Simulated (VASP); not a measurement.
FeSb, 4 atoms in the cell. It takes space group P6_3/mmc (No. 194, hexagonal). Conventional cell: a = 3.767 Å, b = 3.767 Å, c = 4.782 Å, α = 90.00°, β = 90.00°, γ = 120.00°. Fe (site symmetry -3m) has 2 Fe at 2.39 Å and 6 Sb at 2.48 Å within 3.2 Å. Within 3.3 Å of Sb (site symmetry -6m2) lie 6 Fe at 2.48 Å and 6 Sb at 3.23 Å. 

* Program: VASP 6.6.1
* Task: single point
* Functional: PBEsol
* Potentials or basis: VASP PAW PBE potentials, release 64 (Fe, Sb)
* Cutoff: 520 eV
* k mesh: 12 × 12 × 8
* Occupations: gaussian, width 0.1 eV
* Spin: collinear spin, ferromagnetic start
* Starting moments: [1.32, 1.32, 0.0, 0.0] μB
* Dipole correction: no
* Further INCAR settings: ALGO = Normal; EDIFF = 1e-07; NBANDS = 25

Potentials or basis: VASP PAW PBE potentials, release 64 (Fe, Sb).

Command:

```console
$ cat potpaw_PBE.64/Fe/POTCAR potpaw_PBE.64/Sb/POTCAR > POTCAR
$ mpirun -np 1 vasp_std > vasp.out
```

Hardware: 1 thread of Intel(R) Xeon(R) 6975P-C (Granite Rapids), with other jobs on the host.

Question: Estimate the wall time of this run.

Answer: It took 110 s on 1 thread of Intel(R) Xeon(R) 6975P-C (Granite Rapids), on a shared host, peak memory 0.33 GiB. Counts: scf iterations 15, k points 95.
